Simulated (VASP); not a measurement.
GaAs: single point with PBE+D3(BJ)

GaAs:

```
CELL_PARAMETERS angstrom
0.00000 2.83740 2.83740
2.83740 0.00000 2.83740
2.83740 2.83740 0.00000
ATOMIC_POSITIONS crystal
Ga 0.00000 0.00000 0.00000
As 0.25000 0.25000 0.25000
```

```json
{
 "Program": "VASP 6.6.1",
 "Task": "single point",
 "Functional": "PBE",
 "Dispersion": "D3(BJ)",
 "Potentials or basis": "VASP PAW PBE potentials, release 64 (Ga_d, As)",
 "Cutoff": "500 eV",
 "k mesh": "6 × 6 × 6",
 "Occupations": "gaussian, width 0.05 eV",
 "Spin": "no spin polarisation"
}
```

The pressure is 0.2 GPa. The band gap on the k mesh is 0.43 eV and the dispersion energy per atom is -0.321 eV.

Levels at points of the mesh, in eV from the valence-band top:
```tsv
k point	band 7	band 8	band 9	band 10	band 11	band 12
(0.00, 0.00, 0.00)	0.00	0.00	0.00	0.43	3.72	3.72
(0.50, 0.00, 0.00)	-6.58	-1.13	-1.13	0.96	4.63	4.63
(0.50, 0.50, 0.00)	-6.77	-2.64	-2.64	1.48	1.66	10.07
```

It took 24 s on 1 thread of Intel Xeon 8481C, with other jobs on the host, peak memory 0.18 GiB.

Caveat: semilocal functionals underestimate gaps, and a narrow one can read as zero.
